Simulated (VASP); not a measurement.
A run of VASP 6.6.1:

Contents of POSCAR:

```
AlP
1.0
    0.0000000000      2.7255000000      2.7255000000
    2.7255000000      0.0000000000      2.7255000000
    2.7255000000      2.7255000000      0.0000000000
P Al
1 1
Direct
    0.7500000000      0.7500000000      0.7500000000
    0.0000000000      0.0000000000      0.0000000000
```

File INCAR.step1:

```
ALGO = Normal
EDIFF = 1E-5
ENCUT = 550
GGA = PE
GGA_COMPAT = F
ISMEAR = -1
LASPH = T
LCHARG = F
LREAL = F
LWAVE = T
NBANDS = 11
NELM = 120
PREC = Accurate
SIGMA = 0.05
```

File INCAR.step2:

```
ALGO = Normal
EDIFF = 1E-6
ENCUT = 550
GGA_COMPAT = F
ISIF = 2
ISMEAR = -1
ISTART = 1
LASPH = T
LCHARG = T
LELF = T
LMIXTAU = T
LREAL = F
LVHAR = T
LWAVE = F
METAGGA = R2SCAN
NBANDS = 11
NELM = 120
PREC = Accurate
SIGMA = 0.05
```

Contents of KPOINTS:

```
k-points
0
Gamma
  8 8 8
```

Potentials or basis: VASP PAW PBE potentials, release 64 (P, Al).

Command:

```console
$ cat potpaw_PBE.64/P/POTCAR potpaw_PBE.64/Al/POTCAR > POTCAR
$ cp INCAR.step1 INCAR
$ mpirun -np 1 vasp_std > vasp.out
$ cp INCAR.step2 INCAR
$ mpirun -np 1 vasp_std > vasp.out
```

Hardware: 1 thread of Intel(R) Xeon(R) 6975P-C (Granite Rapids), with other jobs on the host.

**Question.** How long does it take, and how much memory?

**Answer.** Wall time 29 s on 1 thread of Intel(R) Xeon(R) 6975P-C (Granite Rapids) (shared host), peak memory 0.17 GiB. Counts: k points 29.
